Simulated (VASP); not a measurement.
Wanted: the native input for a VASP 6.6.1 run.

| Item | Value |
| --- | --- |
| Task | relaxation of cell and atoms |
| Functional | PBE |
| Potentials or basis | VASP PAW PBE potentials, release 64 (In_d, P) |
| Cutoff | 600 eV |
| k mesh | 14 × 14 × 14 |
| Occupations | fermi-dirac, width 0.15 eV |
| Spin | no spin polarisation |
| Dipole correction | no |
| Further INCAR settings | ALGO = Normal; EDIFF = 1e-07; IBRION = 2; EDIFFG = -0.001; NSW = 80; ISIF = 3 |

The structure of InP lies in POSCAR:

```
InP
1.0
    0.0000000000      2.7701604156      2.7701604156
    2.7701604156      0.0000000000      2.7701604156
    2.7701604156      2.7701604156      0.0000000000
In P
1 1
Direct
    0.0000000000      0.0000000000      0.0000000000
    0.5000000000      0.5000000000      0.5000000000
```

The input as run:

INCAR

```
PREC = Accurate ; ENCUT = 600
EDIFF = 1E-7 ; ISMEAR = -1
SIGMA = 0.15 ; LREAL = False
LASPH = True ; NELM = 100
ALGO = Normal ; ISIF = 3
LWAVE = False ; LCHARG = False
GGA = PE ; IBRION = 2
NSW = 80 ; EDIFFG = -0.001
```

KPOINTS

```
Automatic mesh
0
Gamma
  14 14 14
```

Potentials or basis: VASP PAW PBE potentials, release 64 (In_d, P).

Command:

```sh
$ cat potpaw_PBE.64/In_d/POTCAR potpaw_PBE.64/P/POTCAR > POTCAR
$ mpirun -np 1 vasp_std > vasp.out
```

It gave:

The relaxed volume is 21.30 Å³/atom and the relaxed cell is a = 3.920 Å, b = 3.920 Å, c = 3.920 Å, α = 60.00°, β = 60.00°, γ = 60.00°. The space group after relaxing (to 0.1 Å) is Fm-3m (No. 225) and the energy gained by relaxing is 0.0 meV/atom. The ionic steps are 3, the pressure after relaxing is 0.0 GPa and the band gap on the k mesh is zero (bands 9 and 10 overlap by 2.62 eV).

Caveat: spin-orbit coupling is left out, which moves the levels of the heavy elements.

Wall time 46 s on 1 thread of Intel(R) Xeon(R) 6975P-C (Granite Rapids), on a shared host, peak memory 0.23 GiB.
